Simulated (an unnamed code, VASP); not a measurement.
One calculation of Cs2H3, two programs

```
Cs H
1.0
     0.00000    0.00000    4.09713
     7.64399    0.00000    0.00000
     0.00000   13.23978    0.00000
Cs H
4 6
Direct
  0.50000 0.00000 0.33333
  0.50000 0.50000 0.83333
  0.50000 0.50000 0.16667
  0.50000 0.00000 0.66667
  0.00000 0.50000 0.00000
  0.00000 0.00000 0.50000
  0.00000 0.75000 0.25000
  0.00000 0.25000 0.75000
  0.00000 0.25000 0.25000
  0.00000 0.75000 0.75000
```

Alike in both runs: task single point; functional PBE; k mesh 6 × 4 × 2; occupations gaussian, width 0.2 eV; no spin polarisation.

|  | VASP | unnamed code |
| --- | --- | --- |
| version | VASP 6.6.1 | unnamed code |
| potentials or method | VASP PAW PBE potentials, release 64 (Cs_sv, H) | scalar-relativistic, plane waves, PAW |
| plane-wave cutoff (eV) | 520 | 420 |
| valence electrons in the cell | 42 | 42 |

```tsv
	VASP	unnamed code	unnamed code less VASP
gap on the k mesh at the Fermi level (eV)	none	none	-
pressure (GPa)	0.1	0.1	0.00
```

A gap of «none» marks a metal or a gap that the smearing closes. The functional is the same, so the differences come from potentials, cutoffs and numerics.

Spin-orbit coupling is off throughout.

Run times:

- unnamed code: 16 s of wall time on 1 thread of an Intel Xeon Platinum 8488C (Sapphire Rapids), started by `dft run input.yaml --threads 1 --pin off --max-ram 2560MiB --backend cpu --events-out ev --progress --plain --runs-dir out`.

Each run was timed once on a shared host, so it is rough. A run may also have computed things that aren't shown. The unnamed code was a development build. These times show the scale of the cost.
